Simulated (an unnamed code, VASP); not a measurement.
One calculation of La2SnO4, two programs

```
La Sn O
1.0
     0.00000   -4.09219    0.00000
     4.09219    0.00000    0.00000
    -2.04609    2.04609    7.28906
La Sn O
2 1 4
Direct
  0.36492 0.36492 0.72985
  0.69182 0.69182 0.38364
  0.03000 0.03000 0.06000
  0.97112 0.47112 0.94223
  0.47112 0.97112 0.94223
  0.26551 0.76551 0.53103
  0.76551 0.26551 0.53103
```

Alike in both runs: task single point; functional PBE; k mesh 4 × 4 × 4; occupations gaussian, width 0.1 eV; no spin polarisation.

|  | VASP | unnamed code |
| --- | --- | --- |
| version | VASP 6.6.1 | unnamed code |
| potentials or method | VASP PAW PBE potentials, release 64 (La, Sn_d, O) | scalar-relativistic, plane waves, PAW |
| plane-wave cutoff (eV) | 520 | 420 |
| valence electrons in the cell | 60 | 60 |

```csv
,VASP,unnamed code,unnamed code less VASP
gap on the k mesh at the Fermi level (eV),1.84,1.86,+0.019
least direct gap on the mesh (eV),2.32,2.33,+0.009
pressure (GPa),-0.1,0.0,+0.11
rms of the force components (eV/Å),0.017,0.001,-0.0154
```

Atom by atom the forces differ by 0.017 eV/Å (rms over components).

Neither program's run includes spin-orbit coupling.

Run times:

- unnamed code: 2.9 s of wall time on 1 thread of an AMD EPYC 9R45 (Zen 5), started by `dft run input.yaml --threads 1 --pin off --max-ram 2560MiB --backend cpu --events-out ev --progress --plain --runs-dir out`.

Each run was timed once on a shared host, so it is rough. A time includes anything else that the run computed. The unnamed code was a development build.
